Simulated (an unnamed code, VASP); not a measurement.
MgO: VASP beside the unnamed code

INCAR

```
SYSTEM = MgO
  PREC = Accurate
  ENCUT = 600
  EDIFF = 1E-6
  ISMEAR = 0
  SIGMA = 0.1
  LREAL = .FALSE.
  LASPH = .TRUE.
  NELM = 80
  ALGO = Normal
  ISIF = 3
  LWAVE = .FALSE.
  LCHARG = .FALSE.
  GGA = PE
  IBRION = 2
  NSW = 90
  EDIFFG = -0.04
```

KPOINTS

```
Automatic mesh
0
G
  6 6 6
  0 0 0
```

Contents of POSCAR:

```
MgO
1.0
    2.3511481200     -2.3511481200      0.0000000000
    2.3511481200      2.3511481200      0.0000000000
    0.0000000000      0.0000000000      3.3250255600
Mg O
2 2
Direct
    0.6250000000      0.6250000000      0.0000000000
    0.3750000000      0.3750000000      0.5000000000
    0.8750000000      0.1250000000      0.2500000000
    0.1250000000      0.8750000000      0.7500000000
```

Input for the unnamed code:

```yaml
crystal:
  lattice:
    - [2.35114812, -2.35114812, 0.0]
    - [2.35114812, 2.35114812, 0.0]
    - [0.0, 0.0, 3.32502556]
  atoms:
    - { symbol: Mg, position: [0.625, 0.625, 0.0] }
    - { symbol: Mg, position: [0.375, 0.375, 0.5] }
    - { symbol: O, position: [0.875, 0.125, 0.25] }
    - { symbol: O, position: [0.125, 0.875, 0.75] }
basis:
  ecutwfc: 420
kpoints:
  mp_grid: { grid: [6, 6, 6] }
hamiltonian:
  xc: pbe
scf:
  occupations: { method: gaussian, width: 0.1 }
  lower_state_search: "off"
output:
  forces: true
  stress: true
  eigenvalues: true
relax:
  adjacent_minimum: "off"
  f_tol: 0.04
  max_steps: 70
  cell: { stress_tol: 0.4 }
```

Alike in both runs: task relaxation of cell and atoms; functional PBE; k mesh 6 × 6 × 6; occupations gaussian, width 0.1 eV; no spin polarisation.

```csv
,VASP,unnamed code
version,VASP 6.6.1,unnamed code
potentials or method,"VASP PAW PBE potentials, release 64 (Mg, O), cutoff 600 eV","scalar-relativistic, plane waves, PAW"
valence electrons in the cell,16,32
```

|  | VASP | unnamed code | unnamed code less VASP |
| --- | --- | --- | --- |
| gap on the k mesh at the Fermi level, each at its own relaxed structure (eV) | 3.39 | 3.49 | +0.098 |
| relaxed volume (Å³/atom) | 12.05 | 12.25 | +0.207 |
| relaxed cell length with the largest relative difference (Å) | 4.235 | 4.611 | +0.3764 |

One of these differences is far larger than is usual between the two programs; its cause wasn't traced. VASP's potentials hold 16 valence electrons a cell and the unnamed code's 32, so a difference there can come from the potentials and not from the codes.

Noted on VASP's run: the volume moved by over 15 %.

How long it took:

|  | VASP | unnamed code |
| --- | --- | --- |
| wall time | not given | 59 s |
| run on | 1 core | 1 thread |
| processor | Intel Xeon 8259CL | Intel Xeon Platinum 8375C (Ice Lake) |
| launch command | `mpirun -np 1 vasp_std > vasp.out` | `dft run input.yaml --threads 1 --pin off --max-ram 2560MiB --backend cpu --events-out ev --progress --plain --runs-dir out` |

Each time is that of a single run on a host shared with other jobs, which can slow it. The unnamed code's time covers its whole relaxation, of 18 steps. The unnamed code was a development build.
